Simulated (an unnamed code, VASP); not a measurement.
# Zn in VASP and in the unnamed code

INCAR

```
PREC = Accurate
ENCUT = 520
EDIFF = 1E-8
ISMEAR = -1
SIGMA = 0.05
LREAL = False
LASPH = True
NELM = 60
ALGO = Normal
ISIF = 2
LWAVE = False
LCHARG = False
GGA = CA
LEFG = True
NBANDS = 19
```

The input KPOINTS:

```
regular mesh
0
Gamma
  12 12 7
```

File POSCAR:

```
Zn
1.0
    2.7850770257      0.0000000000      0.0000000000
   -1.3925385129      2.4119474558      0.0000000000
    0.0000000000      0.0000000000      4.5118247817
Zn
2
Direct
    0.2133333333      0.6066666667      0.1600000000
    0.7866666667      0.3933333333      0.8400000000
```

Input for the unnamed code:

```yaml
crystal:
  lattice:
    - [2.7850770257, 0.0, 0.0]
    - [-1.3925385129, 2.4119474558, 0.0]
    - [0.0, 0.0, 4.5118247817]
  atoms:
    - { symbol: Zn, position: [0.2133333333, 0.6066666667, 0.16] }
    - { symbol: Zn, position: [0.7866666667, 0.3933333333, 0.84] }
kpoints:
  mp_grid: { grid: [12, 12, 7] }
scf:
  occupations: { method: fermi_dirac, width: 0.05 }
hamiltonian:
  xc: lda
  pseudopotentials: { kind: all_electron, datasets: crystal }
output:
  forces: true
  stress: true
  eigenvalues: true
  efg: { contact_densities: true }
```

Change from the starting cell: shortest bond scaled by 0.64, crystal datasets.

Alike in both runs: task electric field gradients; functional LDA; k mesh 12 × 12 × 7; occupations fermi-dirac, width 0.05 eV; no spin polarisation.

|  | VASP | unnamed code |
| --- | --- | --- |
| version | VASP 6.6.1 | unnamed code |
| potentials or method | VASP PAW LDA potentials, release 64 (Zn), cutoff 520 eV | all-electron PAW with datasets made for the crystal, scalar-relativistic |

VASP gave:

| Item | Value |
| --- | --- |
| pressure (GPa) | 42.8 |
| traceless stress, the component that is largest in VASP (GPa) | 48.39 |
| rms of the force components (eV/Å) | 8.171 |
| size of Vzz on the site where it differs most (V/Å²) | 55.3 |

Task: Estimate the unnamed code's values.

Result: Pressure (GPa): 42.0; traceless stress, the component that is largest in VASP (GPa): 48.27; rms of the force components (eV/Å): 8.117; size of Vzz on the site where it differs most (V/Å²): 24.5.

LDA's correlation is that of Perdew and Zunger in VASP and of Perdew and Wang (1992) in the unnamed code. Atom by atom the forces differ by 0.057 eV/Å (rms over components). Both programs put the cell under a high pressure, so it lies far from rest at this level. The unnamed code ran all-electron here, and VASP with PAW potentials.

Run times:

|  | VASP | unnamed code |
| --- | --- | --- |
| wall time | not given | 51 s |
| run on | 1 core | 1 thread |
| processor | Intel Xeon Platinum 8559C (Emerald Rapids) | Arm Neoverse V1 |
| launch command | `mpirun -np 1 vasp_std > vasp.out` | `dft run input.yaml --threads 1 --pin off --max-ram 2048MiB --backend cpu --events-out ev --progress --plain --runs-dir out` |

Each run was timed once on a host shared with other jobs, which can slow it. A time includes anything else that the run computed. The unnamed code was a development build.
